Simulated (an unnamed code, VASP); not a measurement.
# CoSi: VASP beside the unnamed code

```
Co Si
1.0
     4.34040    0.00000    0.00000
     0.00000    4.34040    0.00000
     0.00000    0.00000    4.34040
Co Si
4 4
Direct
  0.14692 0.14692 0.14692
  0.35308 0.85308 0.64692
  0.64692 0.35308 0.85308
  0.85308 0.64692 0.35308
  0.84390 0.84390 0.84390
  0.65610 0.15610 0.34390
  0.34390 0.65610 0.15610
  0.15610 0.34390 0.65610
```

Alike in both runs: functional PBE; k mesh 8 × 8 × 8; occupations gaussian, width 0.1 eV; no spin polarisation.

The unnamed code relaxed the structure, and its values are those at the end. VASP's run is a single point on that final structure, the one shown.

|  | VASP | unnamed code |
| --- | --- | --- |
| version | VASP 6.6.1 | unnamed code |
| potentials or method | VASP PAW PBE potentials, release 64 (Co, Si) | scalar-relativistic, plane waves, PAW |
| plane-wave cutoff (eV) | 520 | 420 |
| valence electrons in the cell | 52 | 84 |

The unnamed code gave:

| Item | Value |
| --- | --- |
| gap on the k mesh at the Fermi level (eV) | none |
| pressure (GPa) | 15.7 |

**Question.** Which values does VASP return?

**Answer.** gap on the k mesh at the Fermi level (eV): none; pressure (GPa): 15.6.

A gap of «none» marks a metal or a gap that the smearing closes. VASP's potentials hold 52 valence electrons a cell and the unnamed code's 84, so a difference there can come from the potentials and not from the codes. The unnamed code's warnings: stress scf threshold loose.

How long it took:

|  | VASP | unnamed code |
| --- | --- | --- |
| wall time | not given | 33 s |
| run on | 1 core | 2 threads |
| processor | AMD EPYC 9R45 (Zen 5) | Intel Xeon Platinum 8259CL (Skylake/Cascade Lake) |
| launch command | `mpirun -np 1 vasp_std > vasp.out` | `dft run input.yaml --threads 2 --pin off --max-ram 5120MiB --backend cpu --events-out ev --progress --plain --runs-dir out` |

Each time is that of a single run on a host shared with other jobs, which can slow it. The unnamed code's time covers its whole relaxation, of 3 steps. The unnamed code was a development build. These times show the scale of the cost.
